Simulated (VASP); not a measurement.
Set up this calculation in VASP 6.6.1, as the native input.

```
Task                   : single point
Functional             : LDA
Potentials or basis    : VASP PAW LDA potentials, release 64 (Pd)
Cutoff                 : 500 eV
k mesh                 : 18 × 18 × 18
Occupations            : gaussian, width 0.1 eV
Spin                   : no spin polarisation
Dipole correction      : no
Further INCAR settings : ALGO = Normal; EDIFF = 1e-06; NBANDS = 11
```

The structure of Pd lies in POSCAR:

```
Pd
1.0
    0.0000000000      1.9193171683      1.9193171683
    1.9193171683      0.0000000000      1.9193171683
    1.9193171683      1.9193171683      0.0000000000
Pd
1
Direct
    0.0000000000      0.0000000000      0.0000000000
```

The input as run:

INCAR

```
SYSTEM = Pd
PREC = Accurate ; ENCUT = 500
EDIFF = 1E-6 ; ISMEAR = 0
SIGMA = 0.1 ; LREAL = .False.
LASPH = .True. ; NELM = 120
ALGO = Normal ; ISIF = 2
LWAVE = .False. ; LCHARG = .True.
LELF = .True. ; LVHAR = .True.
NBANDS = 11 ; GGA_COMPAT = .False.
```

KPOINTS

```
Automatic mesh
0
Gamma
  18 18 18
  0 0 0
```

Potentials or basis: VASP PAW LDA potentials, release 64 (Pd).

Launch:

```bash
$ cat potpaw_LDA.64/Pd/POTCAR > POTCAR
$ mpirun -np 1 vasp_std > vasp.out
```

Results of the run:

The pressure is 0.4 GPa and the band gap on the k mesh is zero (bands 5 and 6 overlap by 1.71 eV).

It took 40 s on 1 thread of Intel Xeon 8259CL (shared host), peak memory 0.14 GiB.
